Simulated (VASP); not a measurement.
Here is a VASP 6.6.1 calculation.

POSCAR

```
WSe2
1.0
    3.2985917643      0.0000000000      0.0000000000
   -1.6492958821      2.8566642646      0.0000000000
    0.0000000000      0.0000000000     13.6436969578
W Se
2 4
Direct
    0.3333333333      0.6666666667      0.2500000000
    0.6666666667      0.3333333333      0.7500000000
    0.3333333333      0.6666666667      0.6277942297
    0.6666666667      0.3333333333      0.1277942297
    0.3333333333      0.6666666667      0.8722057703
    0.6666666667      0.3333333333      0.3722057703
```

File INCAR.step1:

```
SYSTEM = WSe2
PREC = Accurate ; ENCUT = 520
ISMEAR = 0 ; SIGMA = 0.01
LREAL = .FALSE. ; LASPH = .TRUE.
NELM = 80 ; NBANDS = 35
GGA = PE ; ALGO = Normal
EDIFF = 1E-4 ; LWAVE = .TRUE.
LCHARG = .FALSE.
```

INCAR.step2

```
SYSTEM = WSe2
PREC = Accurate ; ENCUT = 520
EDIFF = 1E-7 ; ISMEAR = 0
SIGMA = 0.01 ; LREAL = .FALSE.
LASPH = .TRUE. ; NELM = 80
ALGO = Normal ; ISIF = 2
LWAVE = .FALSE. ; LCHARG = .FALSE.
METAGGA = R2SCAN ; LMIXTAU = .TRUE.
NBANDS = 35 ; ISTART = 1
```

KPOINTS

```
regular mesh
0
G
  6 6 2
  0 0 0
```

Potentials or basis: VASP PAW PBE potentials, release 64 (W_sv, Se).

Command:

```console
$ cat potpaw_PBE.64/W_sv/POTCAR potpaw_PBE.64/Se/POTCAR > POTCAR
$ cp INCAR.step1 INCAR
$ mpirun -np 1 vasp_std > vasp.out
$ cp INCAR.step2 INCAR
$ mpirun -np 1 vasp_std > vasp.out
```

(1) What does it give for the pressure?

(2) What does it give for the band gap on the k mesh?

(3) What does it give for the largest force?

## Answers

(1) 1.2 GPa.

(2) 1.33 eV (least direct gap 1.64 eV).

(3) 0.045 eV/Å.

Caveat: the PAW data sets were made with another functional, which shifts forces and pressure a little; spin-orbit coupling is left out, which moves the levels of the heavy elements.

Cost: the r2SCAN single point behind this (6 atoms in its input) needed 5.5 min on one MPI rank of Intel Xeon Platinum 8259CL (Skylake/Cascade Lake). The host was shared with other jobs.
